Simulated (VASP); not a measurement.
# WCl (I4/mmm) in VASP: relaxation of cell and atoms with PBE

Aim: the relaxation of cell and atoms of WCl with PBE.

All numbers are computed with VASP 6.6.1; they aren't measurements. Logs are shortened: lines on timing, memory, paths and dates and some standing lists are left out, and cuts for length are marked.

## 1. The cell of the first run

It takes space group I4/mmm (No. 139, tetragonal). Conventional cell: a = 4.582 Å, b = 4.582 Å, c = 4.265 Å, α = 90.00°, β = 90.00°, γ = 90.00°. Within 2.8 Å of W (site symmetry 4/mmm) lie 2 Cl at 2.13 Å. Within 2.8 Å of Cl (site symmetry 4/mmm) lie 2 W at 2.13 Å.

The cell was generated, and may not be a known phase.

## 2. Relaxation of cell and atoms, PBE

INCAR

```
SYSTEM = WCl
  PREC = Accurate
  ENCUT = 500
  EDIFF = 1E-7
  ISMEAR = 0
  SIGMA = 0.2
  LREAL = .False.
  LASPH = .True.
  NELM = 120
  ALGO = Normal
  ISIF = 3
  LWAVE = .False.
  LCHARG = .False.
  GGA = PE
  IBRION = 2
  NSW = 36
  EDIFFG = -0.08
  GGA_COMPAT = .False.
  NELMIN = 4
```

KPOINTS

```
Automatic mesh
0
Gamma
  6 6 6
  0 0 0
```

POSCAR

```
WCl
1.0
   -2.2909249300      2.2909249300      2.1325922300
    2.2909249300     -2.2909249300      2.1325922300
    2.2909249300      2.2909249300     -2.1325922300
W Cl
1 1
Direct
    0.0000000000      0.0000000000      0.0000000000
    0.5000000000      0.5000000000      0.0000000000
```

Potentials or basis: VASP PAW PBE potentials, release 64 (W_sv, Cl).

Started as:

```
$ cat potpaw_PBE.64/W_sv/POTCAR potpaw_PBE.64/Cl/POTCAR > POTCAR
$ mpirun -np 1 vasp_std > vasp.out
```

OUTCAR:

```text
SYSTEM = WCl
   PREC = Accurate
   ENCUT = 500
   EDIFF = 1E-7
   ISMEAR = 0
   LREAL = .False.
   LASPH = .True.
   NELM = 120
   ISIF = 3
   GGA = PE
   IBRION = 2
   NSW = 36
   EDIFFG = -0.08
   NELMIN = 4

 ion  position               nearest neighbor table
   1  0.000  0.000  0.000-   2 2.13   2 2.13
   2  0.500  0.500  0.000-   1 2.13   1 2.13

  LATTYP: Found a body centered tetragonal cell.
 ALAT       =     4.5818498600
 C/A-ratio  =     0.9308869977

  Lattice vectors:

 A1 = (  -2.2909249300,   2.2909249300,   2.1325922300)
 A2 = (   2.2909249300,  -2.2909249300,   2.1325922300)
 A3 = (   2.2909249300,   2.2909249300,  -2.1325922300)

Analysis of symmetry for initial positions (statically):
=====================================================================
 Subroutine PRICEL returns:
 Original cell was already a primitive cell.

 Routine SETGRP: Setting up the symmetry group for a
 body centered tetragonal supercell.

 Subroutine GETGRP returns: Found 16 space group operations
 (whereof 16 operations were pure point group operations)
 out of a pool of 16 trial point group operations.

The static configuration has the point symmetry D_4h.

Analysis of symmetry for dynamics (positions and initial velocities):
=====================================================================
 Subroutine PRICEL returns:
 Original cell was already a primitive cell.

 Routine SETGRP: Setting up the symmetry group for a
 body centered tetragonal supercell.

 Subroutine GETGRP returns: Found 16 space group operations
 (whereof 16 operations were pure point group operations)
 out of a pool of 16 trial point group operations.

The dynamic configuration has the point symmetry D_4h.

 Subroutine INISYM returns: Found 16 space group operations
 (whereof 16 operations are pure point group operations),
 and found     1 'primitive' translations

----------------------------------------------------------------------------------------

                                     Primitive cell

  volume of cell :      44.7703

  direct lattice vectors                    reciprocal lattice vectors
    -2.290924930  2.290924930  2.132592230     0.000000000  0.218252459  0.234456448
     2.290924930 -2.290924930  2.132592230     0.218252459  0.000000000  0.234456448
     2.290924930  2.290924930 -2.132592230     0.218252459  0.218252459  0.000000000

  length of vectors
     3.878739962  3.878739962  3.878739962     0.320318532  0.320318532  0.308655588

  position of ions in fractional coordinates (direct lattice)
     0.000000000  0.000000000  0.000000000
     0.500000000  0.500000000  0.000000000

  ion indices of the primitive-cell ions
   primitive index   ion index
                 1           1
                 2           2

----------------------------------------------------------------------------------------

 KPOINTS: Automatic mesh

Automatic generation of k-mesh.
 Grid dimensions read from file:
 generate k-points for:    6    6    6

 Generating k-lattice:

  Cartesian coordinates                     Fractional coordinates (reciprocal lattice)
     0.000000000  0.036375410  0.039076075     0.166666667  0.000000000 -0.000000000
     0.036375410  0.000000000  0.039076075     0.000000000  0.166666667 -0.000000000
     0.036375410  0.036375410  0.000000000     0.000000000  0.000000000  0.166666667

  Length of vectors
     0.053386422  0.053386422  0.051442598

  Shift w.r.t. Gamma in fractional coordinates (k-lattice)
     0.000000000  0.000000000  0.000000000

 Subroutine IBZKPT returns following result:
 ===========================================

 Found     30 irreducible k-points:

 Following reciprocal coordinates:
            Coordinates               Weight
  0.000000  0.000000  0.000000      1.000000
  0.166667  0.000000  0.000000      8.000000
  0.333333  0.000000 -0.000000      8.000000
  0.500000  0.000000 -0.000000      4.000000
  0.166667  0.166667  0.000000      8.000000
  0.333333  0.166667 -0.000000     16.000000
[... 16 lines left out ...]
 -0.333333 -0.333333  0.166667      8.000000
 -0.166667 -0.333333  0.166667      8.000000
 [... further k-points ...]
   k-points           NKPTS =     30   k-points in BZ     NKDIM =     30   number of bands    NBANDS=     14
   number of dos      NEDOS =    301   number of ions     NIONS =      2
   total plane-waves  NPLWV =  21952
   dimension x,y,z NGX =    28 NGY =   28 NGZ =   28
   dimension x,y,z NGXF=    56 NGYF=   56 NGZF=   56
   ions per type =               1   1
   NGX,Y,Z   is equivalent  to a cutoff of  12.00, 12.00, 12.00 a.u.
   NGXF,Y,Z  is equivalent  to a cutoff of  24.00, 24.00, 24.00 a.u.
 SYSTEM =  WCl
   PREC   = accura    normal or accurate (medium, high low for compatibility)
   ISTART =      0    job   : 0-new  1-cont  2-samecut
   ICHARG =      2    charge: 1-file 2-atom 10-const
   ISPIN  =      1    spin polarized calculation?
   LNONCOLLINEAR =      F non collinear calculations
   LSORBIT =      F    spin-orbit coupling
   LASPH  =      T    aspherical Exc in radial PAW
   ENCUT  =  500.0 eV  36.75 Ry    6.06 a.u.   7.07  7.07  7.07*2*pi/ulx,y,z
   NELM   =    120;   NELMIN=  4; NELMDL= -5     # of ELM steps
   EDIFF  = 0.1E-06   stopping-criterion for ELM
   LREAL  =      F    real-space projection
   EDIFFG = -.8E-01   stopping-criterion for IOM
   NSW    =     36    number of steps for IOM
   IBRION =      2    ionic relax: 0-MD 1-quasi-New 2-CG
   NFREE  =      1    steps in history (QN), initial steepest desc. (CG)
   ISIF   =      3    stress and relaxation
   ISYM   =      2    0-nonsym 1-usesym 2-fastsym
   POTIM  = 0.5000    time-step for ionic-motion
   TEBEG  =    0.0;   TEEND  =   0.0 temperature during run
   PSTRESS=    0.0 pullay stress
   NELECT =      21.0000    total number of electrons
   NUPDOWN=      -1.0000    fix difference up-down
   EMIN   =  10.00;   EMAX   =-10.00  energy-range for DOS
   EFERMI =   0.00;   METHOD = LEGACY
   ISMEAR =     0;   SIGMA  =   0.20  broadening in eV -4-tet -1-fermi 0-gaus
   EFERMI_NEDOS =   21; number of points for ismear=-14 and -15
   IALGO  =     38    algorithm
   IMIX   =      4    mixing-type and parameters
     AMIX     =   0.40;   BMIX     =  1.00
     AMIX_MAG =   1.60;   BMIX_MAG =  1.00
  volume/ion in A,a.u.               =      22.39       151.06
  Fermi-wavevector in a.u.,A,eV,Ry     =   1.271993  2.403718 22.013770  1.617966
  Thomas-Fermi vector in A             =   2.404896
   LORBIT       =      0    0 simple, 1 ext, 2 COOP (PROOUT), +10 PAW based schemes
   GGA     = PE    functional components
   LHFCALC =     F    Hartree Fock is set to
   AEXX    =    0.0000 exact exchange contribution
   IVDW    =     0    specifies the selected vdW correction
   LEPSILON=     F    determine dielectric tensor
   LRPA    =     F    only Hartree local field effects (RPA)
 conjugate gradient relaxation of ions
 non-spin polarized calculation
 Gauss-broadening in eV      SIGMA  =   0.20
  energy-cutoff  :      500.00
  volume of cell :       44.77
 maximum number of plane-waves:      1176
   NGX = 15   NGY = 15   NGZ = 15

--------------------------------------- Ionic step        1  -------------------------------------------

 number of electron      21.0000004 magnetization

 Free energy of the ion-electron system (eV)
  ---------------------------------------------------
  ext. energy  EPLUGINS =         0.00000000
  ---------------------------------------------------
  free energy    TOTEN  =        -9.59784365 eV

  energy without entropy =       -9.52991810  energy(sigma->0) =       -9.56388087

------------------------ aborting loop because EDIFF is reached ----------------------------------------

  FORCE on cell =-STRESS in cart. coord.  units (eV):
  Direction    XX          YY          ZZ          XY          YZ          ZX
  --------------------------------------------------------------------------------------
  -------------------------------------------------------------------------------------
  Total       -0.8847131     -0.8847131      8.3351222      0.0000000      0.0000000      0.0000000
  in kB      -31.6609200    -31.6609200    298.2861039      0.0000000      0.0000000      0.0000000
  external PRESSURE =      78.3214213 kB  Pullay stress =       0.0000000 kB
[... 911 lines left out ...]
  band No.  band energies     occupation
      1     -64.9931      2.00000
      2     -29.5680      2.00000
      3     -29.1401      2.00000
      4     -29.1352      2.00000
      5      -9.4687      2.00000
      6      -0.3291      2.00000
      7       1.8664      2.00000
      8       2.0911      2.00000
      9       7.5456      2.00000
     10       8.7326      2.00000
     11       9.0785      1.99998
     12      10.2119      0.00018
     13      10.2915      0.00002
     14      15.0575      0.00000

 [... further k-points ...]

[... ionic steps 4 to 12 ...]

--------------------------------------- Ionic step       13  -------------------------------------------

 number of electron      20.9999997 magnetization

------------------------ aborting loop because EDIFF is reached ----------------------------------------

  FORCE on cell =-STRESS in cart. coord.  units (eV):
  Direction    XX          YY          ZZ          XY          YZ          ZX
  --------------------------------------------------------------------------------------
  -------------------------------------------------------------------------------------
  Total        0.6066925      0.6066925      0.9859377      0.0000000      0.0000000     -0.0000000
  in kB       30.8216977     30.8216977     50.0884292      0.0000000      0.0000000     -0.0000000
  external PRESSURE =      37.2439416 kB  Pullay stress =       0.0000000 kB
[... 57 lines left out ...]
  energy  without entropy=      -10.4754566860  energy(sigma->0) =      -10.50588997

--------------------------------------- Ionic step       15  -------------------------------------------

 number of electron      20.9999998 magnetization

 Free energy of the ion-electron system (eV)
  ---------------------------------------------------
  ext. energy  EPLUGINS =         0.00000000
  ---------------------------------------------------
  free energy    TOTEN  =       -10.53644022 eV

  energy without entropy =      -10.47523544  energy(sigma->0) =      -10.50583783

 E-fermi :  10.7303     XC(G=0): -12.1727

 val. band max:       10.7301000478   @ k =   0.5000   0.5000   0.5000
 cond. band min:      10.7559618943   @ k =  -0.3333   0.1667   0.0000
 fundamental gap:      0.0258618465
 Fermi energy:        10.7302666774

 k-point     1 :       0.0000    0.0000    0.0000
  band No.  band energies     occupation
      1     -63.9215      2.00000
      2     -28.2666      2.00000
      3     -28.1113      2.00000
      4     -28.1113      2.00000
      5      -9.6876      2.00000
      6       4.1048      2.00000
      7       4.1922      2.00000
      8       4.1922      2.00000
      9       7.9591      2.00000
     10       7.9591      2.00000
     11       8.3805      2.00000
     12       8.6557      2.00000
[... 422 lines left out ...]
  FREE ENERGIE OF THE ION-ELECTRON SYSTEM (eV)
  ---------------------------------------------------
  free  energy   TOTEN  =       -10.5364402186 eV

  energy  without entropy=      -10.4752354447  energy(sigma->0) =      -10.50583783

 reached required accuracy - stopping structural energy minimisation
```

Run time: 4.8 min. Hardware: 1 thread of Intel Xeon 8481C, shared host; peak memory 0.18 GiB.

Results:

| Item | Value |
| --- | --- |
| Free energy | -10.5364 eV |
| Relaxed volume | 16.23 Å³/atom |
| Relaxed cell | a = 3.547 Å, b = 3.547 Å, c = 3.547 Å, α = 117.97°, β = 117.97°, γ = 93.55° |
| Space group after relaxing (to 0.1 Å) | I4/mmm (No. 139) |
| Pressure after relaxing | 0.1 GPa |

Stress tensor (GPa, compression positive):
```
-0.22  0.00  0.00
 0.00 -0.22  0.00
 0.00  0.00  0.63
```

Final structure:
```
CELL_PARAMETERS angstrom
-1.82763 1.82763 2.42929
1.82763 -1.82763 2.42929
1.82763 1.82763 -2.42929
ATOMIC_POSITIONS crystal
W 0.00000 0.00000 0.00000
Cl 0.50000 0.50000 0.00000
```

Caveat: the volume moved by over 15 % at a fixed basis, so the end points are rough; the highest band is partly filled, so the run has too few bands; spin-orbit coupling is left out, which moves the levels of the heavy elements.
